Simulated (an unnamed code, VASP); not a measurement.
# One calculation of GaAs, two programs

```
Ga As
1.0
     0.00000    2.81670    2.87196
     2.81670    0.00000    2.87196
     2.81670    2.81670    0.00000
Ga As
1 1
Direct
  0.00000 0.00000 0.00000
  0.25000 0.25000 0.25000
```

Change from the starting cell: strained cell.

Alike in both runs: functional PBEsol; k mesh 10 × 10 × 10; occupations gaussian, width 0.02 eV; no spin polarisation.

The unnamed code relaxed the structure, and its values are those at the end. VASP's run is a single point on that final structure, the one shown.

|  | VASP | unnamed code |
| --- | --- | --- |
| version | VASP 6.6.1 | unnamed code |
| potentials or method | VASP PAW PBE potentials, release 64 (Ga_d, As) | scalar-relativistic, plane waves, PAW |
| plane-wave cutoff (eV) | 500 | 600 |
| valence electrons in the cell | 18 | 28 |

The unnamed code gave:

- gap on the k mesh at the Fermi level (eV): 0.34
- least direct gap on the mesh (eV): 0.34
- pressure (GPa): -0.4

**Question.** Which values does VASP return?

**Answer.** gap on the k mesh at the Fermi level (eV): 0.35; least direct gap on the mesh (eV): 0.35; pressure (GPa): -0.3.

VASP's potentials were made for PBE, not for PBEsol. VASP's potentials hold 18 valence electrons a cell and the unnamed code's 28, so a difference there can come from the potentials and not from the codes. The unnamed code's warnings: stress scf threshold loose.

How long it took:

|  | unnamed code | VASP |
| --- | --- | --- |
| wall time | 1.4 s | not given |
| run on | 4 threads | 1 core |
| processor | AMD EPYC 9R45 (Zen 5) | Intel Xeon 8259CL |
| launch command | `dft run input.yaml --threads 4 --pin off --max-ram 8192MiB --backend cpu --events-out ev --progress --plain --runs-dir out` | `mpirun -np 1 vasp_std > vasp.out` |

Each time is that of a single run on a host shared with other jobs, which can slow it. The unnamed code's time covers its whole relaxation. The unnamed code was a development build. These times show the scale of the cost.
